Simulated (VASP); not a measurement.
Set up this calculation in VASP 6.6.1, as the native input.

```
Task                   : single point
Functional             : PBE
Potentials or basis    : VASP PAW PBE potentials, release 64 (Si, N, W_sv, O)
Cutoff                 : 520 eV
k mesh                 : 1 × 1 × 1
Occupations            : fermi-dirac, width 0.3275 eV
Spin                   : no spin polarisation
Dipole correction      : no
Further INCAR settings : ALGO = Normal; EDIFF = 1e-06; NBANDS = 97; ISYM = 0
```

The structure of Si3W4N4O12 lies in POSCAR:

```
Si3W4N4O12
1.0
    6.6677700000      0.1963220000      0.2687630000
    0.1963220000      6.6521510000     -0.1985320000
    0.2687630000     -0.1985320000      6.6024120000
Si N W O
3 4 4 12
Direct
    0.6454235231      0.4627827631      0.7678845587
    0.5922642745      0.0910891199      0.7477489108
    0.7524040921      0.2924723726      0.1633885835
    0.3461179554      0.0817150298      0.6672742247
    0.6059666753      0.8238074742      0.8774721608
    0.2496302174      0.4978674241      0.8293433141
    0.6572838163      0.5501588075      0.1949093086
    0.3791669952      0.7228047809      0.6881125897
    0.2027652385      0.3312794470      0.2638777734
    0.5683481661      0.8313879244      0.2526255782
    0.0545041543      0.2345852684      0.7324058212
    0.3687037821      0.1307718392      0.1504023772
    0.3848251060      0.8217377802     -0.0528104737
    0.6079676232      0.2688643689      0.9663671365
   -0.1202057090      0.4879366041      0.7228202173
    0.6843227981      0.8629245875      0.5063379105
   -0.0856695943      1.0433759075      0.8141169201
   -0.0093032000      0.3131781853      0.0341967825
    0.6034377090      0.2921202462      0.5831104584
    0.3414528794      0.4526020558      0.4400345042
    1.0195465196      0.1998553475      0.4039518135
    0.7106861157      0.0887351454      0.2590005945
    0.2294379377      0.6103415183      0.1817926379
```

These files were run (other wordings do the same):

INCAR

```
PREC = Accurate ; ENCUT = 520
EDIFF = 1E-6 ; ISMEAR = -1
SIGMA = 0.3275 ; LREAL = False
LASPH = True ; NELM = 120
ALGO = Normal ; ISIF = 2
LWAVE = False ; LCHARG = False
GGA = PE ; NBANDS = 97
ISYM = 0 ; GGA_COMPAT = False
```

KPOINTS

```
Automatic mesh
0
Gamma
  1 1 1
```

Potentials or basis: VASP PAW PBE potentials, release 64 (Si, N, W_sv, O).

The run is started by

```console
$ cat potpaw_PBE.64/Si/POTCAR potpaw_PBE.64/N/POTCAR potpaw_PBE.64/W_sv/POTCAR potpaw_PBE.64/O/POTCAR > POTCAR
$ mpirun -np 1 vasp_gam > vasp.out
```

Results of the run:

```yaml
Pressure: -0.8 GPa
Largest_force: 6.222 eV/Å
```

Caveat: the k points lie up to 0.96 Å⁻¹ apart, too coarse for converged energies, forces and pressures; the atoms stand as in a frame of molecular dynamics; so wide a smearing shifts energies and pressures.

Run time: 110 s on 1 thread of Intel Xeon 8481C, on a shared host, peak memory 0.33 GiB.
